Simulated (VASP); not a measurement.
Crystal: AlN.

```
Al N
1.0
     2.85572    0.00000    0.00000
    -1.42786    2.47313    0.00000
     0.00000    0.00000    4.88310
Al N
2 2
Cartesian
  0.0000 0.0000 0.0000
  0.0000 0.0000 2.4416
  0.0000 1.6488 1.2208
  1.4279 0.8244 3.6623
```

```yaml
Program: VASP 6.6.1
Task: relaxation of cell and atoms
Functional: r2SCAN
Potentials_or_basis: VASP PAW PBE potentials, release 64 (Al, N)
Cutoff: 600 eV
k_mesh: 12 × 12 × 6
Occupations: fermi-dirac, width 0.02 eV
Spin: no spin polarisation
```

At the start: pressure -6.9 GPa; volume 8.62 Å³/atom.

Problem. How do energy, volume and symmetry change on relaxing?

Solution. Over 8 steps the energy falls by 5.2 meV/atom and the volume is 8.39 Å³/atom (-2.7 %); space group P6_3/mmc (No. 194, to 0.1 Å) before and after.

The path:
```csv
step,energy change (eV),largest force (eV/Å),pressure (GPa),volume (Å³)
1,0.0000,0.0000,-6.88,34.49
2,0.0014,0.0000,7.70,32.67
3,-0.0206,0.0000,-0.05,33.58
4,-0.0206,0.0000,-0.19,33.59
5,-0.0206,0.0000,-0.02,33.56
6,-0.0207,0.0000,-0.11,33.58
7,-0.0207,0.0000,0.07,33.55
8,-0.0207,0.0000,0.04,33.56
```

Final structure:
```xyz
4
Lattice="2.8305 0.0000 0.0000 -1.4152 2.4513 0.0000 0.0000 0.0000 4.8366" Properties=species:S:1:pos:R:3 pbc="T T T"
Al    0.0000    0.0000    0.0000
Al    0.0000    0.0000    2.4183
N     0.0000    1.6342    1.2091
N     1.4152    0.8171    3.6274
```

Caveat: the PAW data sets were made with another functional, which shifts forces and pressure a little.

Timing: the r2SCAN cell relaxation behind this (4 atoms in its input) took 4.4 min on one MPI rank of Intel Xeon 6975P-C (Granite Rapids). The command was `mpirun -np 1 vasp_std > vasp.out`. The host was shared with other jobs.
